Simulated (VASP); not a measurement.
A run of VASP 6.6.1 is set up as follows.

Contents of INCAR:

```
SYSTEM = H5CF
PREC     = Accurate       ! precision mode
ENCUT    = 520            ! plane-wave cutoff, eV
EDIFF    = 1E-6           ! SCF threshold, eV
ISMEAR   = -1             ! smearing method
SIGMA    = 0.02           ! smearing width, eV
LREAL    = Auto         
LASPH    = .True.         ! aspherical terms in the spheres
NELM     = 100            ! most SCF steps
ALGO     = Normal         ! electronic algorithm
ISIF     = 2              ! what is computed and relaxed
LWAVE    = .False.        ! write WAVECAR
LCHARG   = .False.        ! write CHGCAR
GGA      = PE             ! functional
IVDW     = 12             ! dispersion correction
NBANDS   = 63             ! bands
```

File KPOINTS:

```
regular mesh
0
Gamma
  1 1 1
  0 0 0
```

The input POSCAR:

```
H5CF
1.0
    6.8646420000      0.0000000000      0.0000000000
    0.0000000000      7.1594850000      0.0000000000
    0.0000000000      0.0000000000      7.4714740000
C H F
5 25 5
Direct
    0.4449904307      0.1127176047      0.6014342016
    0.1149076674      0.6228380952      0.3119197096
    0.6156766806      0.9260582290      0.1985418138
    0.9122835539      0.2007546632      0.7300567465
    1.0260986662      0.1812839890      0.1977387594
    0.3148015585      0.1927931967      0.6227820642
    0.5344488467      0.1763814017      0.4976661901
    0.4012008201     -0.0240939118      0.5578952694
    0.5154529544      0.1183744362      0.7319706928
   -0.0139118690      0.5582105417      0.3688964186
    0.0834129442      0.7753490649      0.3177552381
    0.1425128943      0.5833799498      0.1800314101
    0.2509235005      0.5893161310      0.3890396995
    0.6326185692      1.0778289221      0.2310521324
    0.7246699828      0.8389430245      0.2743903010
    0.6345851685      0.9267426358      0.0540455605
    0.4655596024      0.8799794957      0.2373962621
    1.0322169750      0.2617925731      0.8104960280
    0.7953655850      0.1799710454      0.8269854114
    0.9711212908      0.0784134613      0.6652368729
    0.8690912068      0.3121174219      0.6373441171
    0.9324157035      0.3084998432      0.2208533417
    1.1722679784      0.2132834973      0.2517977042
    1.0415401124      0.1548714747      0.0523591463
    0.9811436634      0.0511628979      0.2561341979
    0.1400073012      0.6542090667      0.7643337847
    0.6466906796      0.5000080313      0.1499302547
    0.8845763552      0.7952666987      0.7163245164
    0.4002393716      0.5771783864      0.8691323827
    0.6540909198      0.7144787649     -0.1365593991
    0.0541178986      0.7275802659      0.6738161707
    0.5982395003      0.4445012456      0.2574726219
    0.7498570209      0.8278249064      0.7688442736
    0.2747703376      0.5045614314      0.8483600425
    0.5767525823      0.5974172723     -0.0909057570
```

Potentials or basis: VASP PAW PBE potentials, release 64 (C, H, F).

Command:

```sh
$ cat potpaw_PBE.64/C/POTCAR potpaw_PBE.64/H/POTCAR potpaw_PBE.64/F/POTCAR > POTCAR
$ mpirun -np 1 vasp_gam > vasp.out
```

Q: What does it give for the dispersion energy per atom?

A: -0.031 eV.

Q: Predict the largest force.

A: 2.500 eV/Å.

Q: Estimate the pressure.

A: 0.6 GPa.

Forces on the atoms (eV/Å):
```
C   -0.051  0.554  0.212
C    0.476  1.481  1.957
C   -0.346  0.545  0.895
C    0.661  1.671  0.972
C    0.734  1.027 -0.674
H   -0.677  0.522 -0.332
H    0.105  0.140  0.068
H    0.016 -0.759  0.057
H    0.340 -0.449 -0.067
H    0.010 -0.482  0.062
H    0.491 -0.481 -0.021
H    0.058 -0.621 -1.862
H   -0.868  0.226 -0.208
H   -0.071 -0.833  0.261
H   -0.537  0.582 -0.687
H    0.104 -0.489 -0.137
H    0.672  0.200 -0.330
H   -0.159 -0.145 -0.329
H   -0.065 -0.418 -0.250
H   -0.249 -0.284 -0.299
H   -0.070 -0.343 -0.243
H    0.312 -1.335 -0.057
H   -0.166  0.027 -0.163
H   -0.006  0.213  0.503
H   -0.638 -0.159  0.474
H   -0.518 -0.116 -0.819
H   -0.455 -0.251  0.450
H   -0.237 -0.375  0.578
H   -0.213 -0.823  0.057
H    0.074 -0.513 -0.425
F    1.222 -0.552  0.900
F    0.326  0.270 -0.481
F   -0.030  0.483 -0.208
F   -1.422  1.022 -0.518
F    1.175  0.464  0.666
```

Caveat: the k points lie up to 0.92 Å⁻¹ apart; the atoms stand as in a frame of molecular dynamics.

Run time: the PBE+D3(BJ) single point behind this (35 atoms in its input) took 57 s on one MPI rank of Intel Xeon (Emerald Rapids). The host was shared with other jobs.
